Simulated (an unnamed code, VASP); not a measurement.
# Te3Pt2Se: VASP beside the unnamed code

INCAR

```
SYSTEM = Te3Pt2Se
PREC = Accurate ; ENCUT = 500
EDIFF = 1E-6 ; ISMEAR = 0
SIGMA = 0.1 ; LREAL = .FALSE.
LASPH = .TRUE. ; NELM = 200
ALGO = Normal ; ISIF = 2
LWAVE = .FALSE. ; LCHARG = .FALSE.
ISPIN = 2 ; MAGMOM = 0 0 0 1 1 0
LORBIT = 11 ; LMAXMIX = 4
GGA = PE ; NBANDS = 35
GGA_COMPAT = .FALSE.
```

File KPOINTS:

```
regular mesh
0
G
  6 6 2
  0 0 0
```

File POSCAR:

```
Te3Pt2Se
1.0
    3.7225864600      0.0000000000      0.0000000000
    0.0000000000      3.7225864600      0.0000000000
    0.0000000000      0.0000000000     11.1294474000
Te Pt Se
3 2 1
Direct
    0.5000000000      0.5000000000      0.1837450000
    0.5000000000      0.5000000000      0.5000000000
    0.5000000000      0.5000000000      0.8162550000
    0.0000000000      0.0000000000      0.3342649900
    0.0000000000      0.0000000000      0.6657350100
    0.0000000000      0.0000000000      0.0000000000
```

Input for the unnamed code:

```yaml
crystal:
  lattice:
    - [3.72258646, 0.0, 0.0]
    - [0.0, 3.72258646, 0.0]
    - [0.0, 0.0, 11.1294474]
  atoms:
    - { symbol: Te, position: [0.5, 0.5, 0.183745] }
    - { symbol: Te, position: [0.5, 0.5, 0.5] }
    - { symbol: Te, position: [0.5, 0.5, 0.816255] }
    - { symbol: Pt, position: [0.0, 0.0, 0.33426499], spin: 1.0 }
    - { symbol: Pt, position: [0.0, 0.0, 0.66573501], spin: 1.0 }
    - { symbol: Se, position: [0.0, 0.0, 0.0] }
basis:
  ecutwfc: 420
kpoints:
  mp_grid: { grid: [6, 6, 2] }
hamiltonian:
  xc: pbe
scf:
  occupations: { method: gaussian, width: 0.1 }
  lower_state_search: "off"
output:
  forces: true
  stress: true
  eigenvalues: true
  populations: true
magnetization:
  spin_polarized: true
```

Change from the starting cell: species swapped into the Al3Ni2Pt type (P4/mmm, No. 123).

Alike in both runs: task single point; functional PBE; k mesh 6 × 6 × 2; occupations gaussian, width 0.1 eV; collinear spin.

|  | VASP | unnamed code |
| --- | --- | --- |
| version | VASP 6.6.1 | unnamed code |
| potentials or method | VASP PAW PBE potentials, release 64 (Te, Pt, Se) | scalar-relativistic, plane waves, PAW |
| plane-wave cutoff (eV) | 500 | 420 |
| valence electrons in the cell | 44 | 100 |

```tsv
	VASP	unnamed code	unnamed code less VASP
gap on the k mesh at the Fermi level (eV)	none	none	-
pressure (GPa)	-11.5	-11.4	+0.12
traceless stress, the component that is largest in VASP (GPa)	1.31	1.31	+0.008
rms of the force components (eV/Å)	0.311	0.310	-0.0012
net moment per atom (μB)	0.00	0.00	0.000
```

Atom by atom the forces differ by 0.001 eV/Å (rms over components). A gap of «none» marks a metal or a gap that the smearing closes. VASP's potentials hold 44 valence electrons a cell and the unnamed code's 100, so a difference there can come from the potentials and not from the codes. The unnamed code's warnings: seeded moment not kept.

Neither program's run includes spin-orbit coupling.

How long it took:

- unnamed code: 68 s of wall time on 1 thread of an AMD EPYC (Zen 3), started by `dft run input.yaml --threads 1 --pin off --max-ram 2560MiB --backend cpu --events-out ev --progress --plain --runs-dir out`.

Each time is that of a single run on a shared host, so it is rough. A run may also have computed things that aren't shown. The unnamed code was a development build.
